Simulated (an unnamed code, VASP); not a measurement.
**Two plane-wave programs on Na**

```
Na
1.0
     0.00000    2.66158    2.66158
     2.66158    0.00000    2.66158
     2.66158    2.66158    0.00000
Na
1
Cartesian
  0.0000 0.0000 0.0000
```

Alike in both runs: task relaxation of cell and atoms; functional LDA; k mesh 10 × 10 × 10; occupations fermi-dirac, width 0.1 eV; no spin polarisation.

```csv
,VASP,unnamed code
version,VASP 6.6.1,unnamed code
potentials or method,"VASP PAW LDA potentials, release 64 (Na_pv), cutoff 600 eV","plane waves (420 eV) with PAW, scalar-relativistic"
valence electrons in the cell,7,9
```

```tsv
	VASP	unnamed code	unnamed code less VASP
relaxed volume (Å³/atom)	33.32	33.49	+0.172
relaxed cell length with the largest relative difference (Å)	3.612	3.618	+0.0062
```

LDA's correlation is that of Perdew and Zunger in VASP and of Perdew and Wang (1992) in the unnamed code. VASP's potentials hold 7 valence electrons a cell and the unnamed code's 9, so a difference there can come from the potentials and not from the codes.
